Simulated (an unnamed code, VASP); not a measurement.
One calculation of SiO2, two programs

```
Si O
1.0
     2.49501    0.00000    0.00000
    -1.24751    2.16074    0.00000
     0.00000    0.00000   28.12908
Si O
1 2
Cartesian
  0.0000 1.4405 9.0000
  1.2475 0.7202 10.0700
  1.2475 0.7202 7.9300
```

Change from the starting cell: hydrostatic strain -4.0%.

Alike in both runs: task single point; functional PBE; k mesh 12 × 12 × 1; occupations fermi-dirac, width 0.02 eV; no spin polarisation.

|  | VASP | unnamed code |
| --- | --- | --- |
| version | VASP 6.6.1 | unnamed code |
| potentials or method | VASP PAW PBE potentials, release 64 (Si, O) | plane waves, PAW |
| plane-wave cutoff (eV) | 520 | 420 |
| valence electrons in the cell | 16 | 16 |

```csv
,VASP,unnamed code,unnamed code less VASP
gap on the k mesh at the Fermi level (eV),4.17,4.21,+0.048
rms of the force components (eV/Å),0.394,0.368,-0.0257
```

Atom by atom the forces differ by 0.026 eV/Å (rms over components).

Time and hardware:

|  | VASP | unnamed code |
| --- | --- | --- |
| wall time | not given | 2.7 s |
| run on | 1 core | 4 threads |
| processor | Intel Xeon 6975P-C (Granite Rapids) | Intel Xeon Platinum 8259CL (Skylake/Cascade Lake) |
| launch command | `mpirun -np 1 vasp_std > vasp.out` | `dft run input.yaml --threads 4 --pin off --max-ram 5529MiB --backend cpu --events-out ev --progress --plain --runs-dir out` |

Each time is that of a single run on a host shared with other jobs, which can slow it. A run may also have computed things that aren't shown. The unnamed code was a development build. These times show the scale of the cost.
